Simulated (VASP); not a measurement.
# YTl4 (P-6m2) in VASP: single point with PBE

Aim: the single point of YTl4 with PBE.

Everything below comes from runs of VASP 6.6.1. Logs are shortened: lines on timing, memory, paths and dates and some standing lists are left out, and cuts for length are marked.

## 1. The cell of the first run

Symmetry: P-6m2, No. 187, hexagonal system. Conventional cell: a = 7.694 Å, b = 7.694 Å, c = 3.240 Å, α = 90.00°, β = 90.00°, γ = 120.00°. Within 4.1 Å of Y (site symmetry -6m2) lie 6 Tl at 3.11 Å and 2 Y at 3.24 Å. Within 4.3 Å of Tl (site symmetry -6m2) lie 8 Tl at 3.24 to 3.87 Å. Within 4.1 Å of Tl (site symmetry mm2) lie 6 Tl at 3.09 to 3.87 Å and 2 Y at 3.11 Å.

The cell was generated, and may not be a known phase.

## 2. Single point, PBE

INCAR reads:

```
PREC     = Accurate       # precision mode
ENCUT    = 500            # plane-wave cutoff, eV
EDIFF    = 1E-6           # SCF threshold, eV
ISMEAR   = 0              # smearing method
SIGMA    = 0.1            # smearing width, eV
LREAL    = F              # projectors in reciprocal space
LASPH    = T              # aspherical terms in the spheres
NELM     = 120            # most SCF steps
ALGO     = Normal         # electronic algorithm
ISIF     = 2              # what is computed and relaxed
LWAVE    = F              # write WAVECAR
LCHARG   = F              # write CHGCAR
GGA      = PE             # functional
NBANDS   = 40             # bands
GGA_COMPAT= F
```

KPOINTS reads:

```
regular mesh
0
Gamma
  3 3 6
```

POSCAR reads:

```
YTl4
1.0
    7.6943813735      0.0000000000      0.0000000000
   -3.8471906867      6.6635297358      0.0000000000
    0.0000000000      0.0000000000      3.2398072764
Y Tl
1 4
Direct
    0.0000000000      0.0000000000      0.5000000000
    0.3333333333      0.6666666667      0.0000000000
    0.8003633118      0.1996366882      0.0000000000
    0.8003633118      0.6007266236      0.0000000000
    0.3992733764      0.1996366882      0.0000000000
```

Potentials or basis: VASP PAW PBE potentials, release 64 (Y_sv, Tl_d).

Command:

```console
cat potpaw_PBE.64/Y_sv/POTCAR potpaw_PBE.64/Tl_d/POTCAR > POTCAR
mpirun -np 1 vasp_std > vasp.out
```

OUTCAR:

```text
PREC = Accurate
   ENCUT = 500
   EDIFF = 1E-6
   ISMEAR = 0
   LREAL = F
   LASPH = T
   NELM = 120
   ISIF = 2
   GGA = PE

 ion  position               nearest neighbor table
   1  0.000  0.000  0.500-   4 3.11   4 3.11   3 3.11   3 3.11   5 3.11   5 3.11
   2  0.333  0.667  0.000-   5 3.87   4 3.87   3 3.87   3 3.87   5 3.87   4 3.87
   3  0.800  0.200  0.000-   4 3.09   5 3.09   1 3.11   1 3.11   2 3.87   2 3.87
   4  0.800  0.601  0.000-   3 3.09   5 3.09   1 3.11   1 3.11   2 3.87   2 3.87
   5  0.399  0.200  0.000-   4 3.09   3 3.09   1 3.11   1 3.11   2 3.87   2 3.87

  LATTYP: Found a hexagonal cell.
 ALAT       =     7.6943813735
 C/A-ratio  =     0.4210614368

  Lattice vectors:

 A1 = (   7.6943813735,   0.0000000000,   0.0000000000)
 A2 = (  -3.8471906867,   6.6635297358,   0.0000000000)
 A3 = (   0.0000000000,   0.0000000000,   3.2398072764)

Analysis of symmetry for initial positions (statically):
=====================================================================
 Subroutine PRICEL returns:
 Original cell was already a primitive cell.

 Routine SETGRP: Setting up the symmetry group for a
 hexagonal supercell.

 Subroutine GETGRP returns: Found 12 space group operations
 (whereof 12 operations were pure point group operations)
 out of a pool of 24 trial point group operations.

The static configuration has the point symmetry D_3h.

Analysis of symmetry for dynamics (positions and initial velocities):
=====================================================================
 Subroutine PRICEL returns:
 Original cell was already a primitive cell.

 Routine SETGRP: Setting up the symmetry group for a
 hexagonal supercell.

 Subroutine GETGRP returns: Found 12 space group operations
 (whereof 12 operations were pure point group operations)
 out of a pool of 24 trial point group operations.

The dynamic configuration has the point symmetry D_3h.

 Subroutine INISYM returns: Found 12 space group operations
 (whereof 12 operations are pure point group operations),
 and found     1 'primitive' translations

----------------------------------------------------------------------------------------

                                     Primitive cell

  volume of cell :     166.1106

  direct lattice vectors                    reciprocal lattice vectors
     7.694381373  0.000000000  0.000000000     0.129964964  0.075035307  0.000000000
    -3.847190687  6.663529736  0.000000000     0.000000000  0.150070614  0.000000000
     0.000000000  0.000000000  3.239807276     0.000000000  0.000000000  0.308660335

  length of vectors
     7.694381373  7.694381373  3.239807276     0.150070614  0.150070614  0.308660335

  position of ions in fractional coordinates (direct lattice)
     0.000000000  0.000000000  0.500000000
     0.333333333  0.666666667  0.000000000
     0.800363312  0.199636688  0.000000000
     0.800363312  0.600726624  0.000000000
     0.399273376  0.199636688  0.000000000

  ion indices of the primitive-cell ions
   primitive index   ion index
                 1           1
                 2           2
                 3           3
                 4           4
                 5           5

----------------------------------------------------------------------------------------

 KPOINTS: regular mesh

Automatic generation of k-mesh.
 Grid dimensions read from file:
 generate k-points for:    3    3    6

 Generating k-lattice:

  Cartesian coordinates                     Fractional coordinates (reciprocal lattice)
     0.043321655  0.025011769  0.000000000     0.333333333  0.000000000  0.000000000
     0.000000000  0.050023538  0.000000000     0.000000000  0.333333333  0.000000000
     0.000000000  0.000000000  0.051443389     0.000000000  0.000000000  0.166666667

  Length of vectors
     0.050023538  0.050023538  0.051443389

  Shift w.r.t. Gamma in fractional coordinates (k-lattice)
     0.000000000  0.000000000  0.000000000

 Subroutine IBZKPT returns following result:
 ===========================================

 Found     12 irreducible k-points:

 Following reciprocal coordinates:
            Coordinates               Weight
  0.000000  0.000000  0.000000      1.000000
  0.333333 -0.000000  0.000000      6.000000
  0.333333  0.333333  0.000000      2.000000
  0.000000  0.000000  0.166667      2.000000
  0.333333 -0.000000  0.166667     12.000000
  0.333333  0.333333  0.166667      4.000000
  0.000000  0.000000  0.333333      2.000000
  0.333333 -0.000000  0.333333     12.000000
  0.333333  0.333333  0.333333      4.000000
  0.000000  0.000000  0.500000      1.000000
  0.333333 -0.000000  0.500000      6.000000
  0.333333  0.333333  0.500000      2.000000
   k-points           NKPTS =     12   k-points in BZ     NKDIM =     12   number of bands    NBANDS=     40
   number of dos      NEDOS =    301   number of ions     NIONS =      5
   total plane-waves  NPLWV =  75264
   dimension x,y,z NGX =    56 NGY =   56 NGZ =   24
   dimension x,y,z NGXF=   112 NGYF=  112 NGZF=   48
   ions per type =               1   4
   NGX,Y,Z   is equivalent  to a cutoff of  12.10, 12.10, 12.32 a.u.
   NGXF,Y,Z  is equivalent  to a cutoff of  24.20, 24.20, 24.63 a.u.
 SYSTEM =  unknown system
   PREC   = accura    normal or accurate (medium, high low for compatibility)
   ISTART =      0    job   : 0-new  1-cont  2-samecut
   ICHARG =      2    charge: 1-file 2-atom 10-const
   ISPIN  =      1    spin polarized calculation?
   LNONCOLLINEAR =      F non collinear calculations
   LSORBIT =      F    spin-orbit coupling
   LASPH  =      T    aspherical Exc in radial PAW
   ENCUT  =  500.0 eV  36.75 Ry    6.06 a.u.  14.03 14.03  5.91*2*pi/ulx,y,z
   NELM   =    120;   NELMIN=  2; NELMDL= -5     # of ELM steps
   EDIFF  = 0.1E-05   stopping-criterion for ELM
   LREAL  =      F    real-space projection
   EDIFFG = 0.1E-04   stopping-criterion for IOM
   NSW    =      0    number of steps for IOM
   IBRION =     -1    ionic relax: 0-MD 1-quasi-New 2-CG
   NFREE  =      0    steps in history (QN), initial steepest desc. (CG)
   ISIF   =      2    stress and relaxation
   ISYM   =      2    0-nonsym 1-usesym 2-fastsym
   POTIM  = 0.5000    time-step for ionic-motion
   TEBEG  =    0.0;   TEEND  =   0.0 temperature during run
   PSTRESS=    0.0 pullay stress
   NELECT =      63.0000    total number of electrons
   NUPDOWN=      -1.0000    fix difference up-down
   EMIN   =  10.00;   EMAX   =-10.00  energy-range for DOS
   EFERMI =   0.00;   METHOD = LEGACY
   ISMEAR =     0;   SIGMA  =   0.10  broadening in eV -4-tet -1-fermi 0-gaus
   EFERMI_NEDOS =   21; number of points for ismear=-14 and -15
   IALGO  =     38    algorithm
   IMIX   =      4    mixing-type and parameters
     AMIX     =   0.40;   BMIX     =  1.00
     AMIX_MAG =   1.60;   BMIX_MAG =  1.00
  volume/ion in A,a.u.               =      33.22       224.19
  Fermi-wavevector in a.u.,A,eV,Ry     =   1.185012  2.239347 19.106015  1.404253
  Thomas-Fermi vector in A             =   2.321214
   LORBIT       =      0    0 simple, 1 ext, 2 COOP (PROOUT), +10 PAW based schemes
   GGA     = PE    functional components
   LHFCALC =     F    Hartree Fock is set to
   AEXX    =    0.0000 exact exchange contribution
   IVDW    =     0    specifies the selected vdW correction
   LEPSILON=     F    determine dielectric tensor
   LRPA    =     F    only Hartree local field effects (RPA)
 non-spin polarized calculation
 Gauss-broadening in eV      SIGMA  =   0.10
  energy-cutoff  :      500.00
  volume of cell :      166.11
 maximum number of plane-waves:      4242
   NGX = 29   NGY = 29   NGZ = 11

 number of electron      62.9999998 magnetization

 Free energy of the ion-electron system (eV)
  ---------------------------------------------------
  ext. energy  EPLUGINS =         0.00000000
  ---------------------------------------------------
  free energy    TOTEN  =       -14.89208732 eV

  energy without entropy =      -14.87872958  energy(sigma->0) =      -14.88540845

 E-fermi :   4.5927     XC(G=0):  -9.3081

 val. band max:        4.5916185695   @ k =   0.3333   0.3333   0.1667
 cond. band min:       4.6332768145   @ k =   0.0000   0.0000   0.5000
 fundamental gap:      0.0416582450
 Fermi energy:         4.5926708953

 k-point     1 :       0.0000    0.0000    0.0000
  band No.  band energies     occupation
      1     -38.3510      2.00000
      2     -18.4093      2.00000
      3     -18.4093      2.00000
      4     -17.9988      2.00000
      5      -7.4068      2.00000
      6      -7.2344      2.00000
[... 32 lines left out ...]
     39       8.2763      0.00000
     40      10.0872      0.00000

 k-point     2 :       0.3333   -0.0000    0.0000
  band No.  band energies     occupation
      1     -38.3510      2.00000
      2     -18.4095      2.00000
      3     -18.4093      2.00000
      4     -17.9988      2.00000
      5      -7.3891      2.00000
      6      -7.2290      2.00000
[... 32 lines left out ...]
     39       8.8760      0.00000
     40       8.9339      0.00000

 k-point     3 :       0.3333    0.3333    0.0000
  band No.  band energies     occupation
      1     -38.3510      2.00000
      2     -18.4095      2.00000
      3     -18.4093      2.00000
      4     -17.9988      2.00000
      5      -7.3799      2.00000
      6      -7.2233      2.00000
[... 32 lines left out ...]
     39       8.2751      0.00000
     40       8.4094      0.00000

 k-point     4 :       0.0000    0.0000    0.1667
  band No.  band energies     occupation
      1     -38.3328      2.00000
      2     -18.3853      2.00000
      3     -18.3853      2.00000
      4     -18.1964      2.00000
      5      -7.3139      2.00000
      6      -7.1514      2.00000
[... 32 lines left out ...]
     39       8.9278      0.00000
     40       8.9278      0.00000
[... 256 lines left out ...]
     39       7.2911      0.00000
     40       7.9657      0.00000

 k-point    11 :       0.3333   -0.0000    0.5000
  band No.  band energies     occupation
      1     -38.2776      2.00000
      2     -18.7503      2.00000
      3     -18.3122      2.00000
      4     -18.3122      2.00000
      5      -7.2057      2.00000
      6      -7.1954      2.00000
[... 32 lines left out ...]
     39       8.0675      0.00000
     40       8.7697      0.00000

 k-point    12 :       0.3333    0.3333    0.5000
  band No.  band energies     occupation
      1     -38.2776      2.00000
      2     -18.7503      2.00000
      3     -18.3122      2.00000
      4     -18.3122      2.00000
      5      -7.2043      2.00000
      6      -7.1915      2.00000
[... 32 lines left out ...]
     39       7.6232      0.00000
     40       8.0593      0.00000

------------------------ aborting loop because EDIFF is reached ----------------------------------------

  FORCE on cell =-STRESS in cart. coord.  units (eV):
  Direction    XX          YY          ZZ          XY          YZ          ZX
  --------------------------------------------------------------------------------------
  -------------------------------------------------------------------------------------
  Total        0.0072122      0.0072122      2.3797551      0.0000000      0.0000000      0.0000000
  in kB        0.0695635      0.0695635     22.9533258      0.0000000      0.0000000      0.0000000
  external PRESSURE =       7.6974843 kB  Pullay stress =       0.0000000 kB

 VOLUME and BASIS-vectors are now :
 -----------------------------------------------------------------------------
  energy-cutoff  :      500.00
  volume of cell :      166.11
      direct lattice vectors                 reciprocal lattice vectors
     7.694381373  0.000000000  0.000000000     0.129964964  0.075035307  0.000000000
    -3.847190687  6.663529736  0.000000000     0.000000000  0.150070614  0.000000000
     0.000000000  0.000000000  3.239807276     0.000000000  0.000000000  0.308660335

 POSITION                                       TOTAL-FORCE (eV/Angst)
 -----------------------------------------------------------------------------------
      0.00000      0.00000      1.61990         0.000000     -0.000000     -0.000000
     -0.00000      4.44235      0.00000         0.000000     -0.000000     -0.000000
      5.39026      1.33029      0.00000        -0.171548      0.099043      0.000000
      3.84719      4.00296      0.00000        -0.000000     -0.198087      0.000000
      2.30412      1.33029      0.00000         0.171548      0.099043      0.000000
 -----------------------------------------------------------------------------------
    total drift:                               -0.000000      0.000000     -0.000000

  FREE ENERGIE OF THE ION-ELECTRON SYSTEM (eV)
  ---------------------------------------------------
  free  energy   TOTEN  =       -14.8920873183 eV

  energy  without entropy=      -14.8787295753  energy(sigma->0) =      -14.88540845
```

Run time: 71 s. Hardware: 1 thread of Intel Xeon 8481C, shared host; peak memory 0.29 GiB.

What came out:

* Free energy: -14.8921 eV
* Pressure: 0.8 GPa
* Largest force: 0.198 eV/Å
* Band gap on the k mesh: zero (an odd number of electrons rules out a gap without spin polarisation)

Forces in eV/Å, atoms in the order of the input:
```
Y    0.000  0.000  0.000
Tl   0.000  0.000  0.000
Tl  -0.172  0.099  0.000
Tl   0.000 -0.198  0.000
Tl   0.172  0.099  0.000
```

Stress tensor (GPa, compression positive):
```
0.01 0.00 0.00
0.00 0.01 0.00
0.00 0.00 2.30
```

Caveat: spin-orbit coupling is left out, which moves the levels of the heavy elements.

The gap in the log of VASP goes by the Fermi energy; the results here count the filled bands.